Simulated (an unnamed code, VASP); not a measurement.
B in VASP and in the unnamed code

```
B
1.0
     3.33093    0.00000    0.00000
    -1.66547    2.88467    0.00000
     0.00000    0.00000    1.90811
B
3
Direct
  0.00000 0.00000 0.00000
  0.33333 0.66667 0.50000
  0.66667 0.33333 0.50000
```

Alike in both runs: task relaxation of cell and atoms; functional r2SCAN; k mesh 18 × 18 × 24; occupations gaussian, width 0.1 eV; no spin polarisation.

|  | VASP | unnamed code |
| --- | --- | --- |
| version | VASP 6.6.1 | unnamed code |
| potentials or method | VASP PAW PBE potentials, release 64 (B) | scalar-relativistic, plane waves, PAW |
| plane-wave cutoff (eV) | 600 | 500 |
| valence electrons in the cell | 9 | 9 |

|  | VASP | unnamed code | unnamed code less VASP |
| --- | --- | --- | --- |
| gap on the k mesh at the Fermi level, each at its own relaxed structure (eV) | none | none | - |
| relaxed volume (Å³/atom) | 8.87 | 8.85 | -0.027 |
| relaxed length of the cell vector where the two differ most in proportion (Å) | 4.402 | 4.393 | -0.0094 |

VASP's potentials were made for PBE, not for r2SCAN. A gap of «none» marks a metal or a gap that the smearing closes.

Noted on VASP's run: the volume moved by over 15 %.
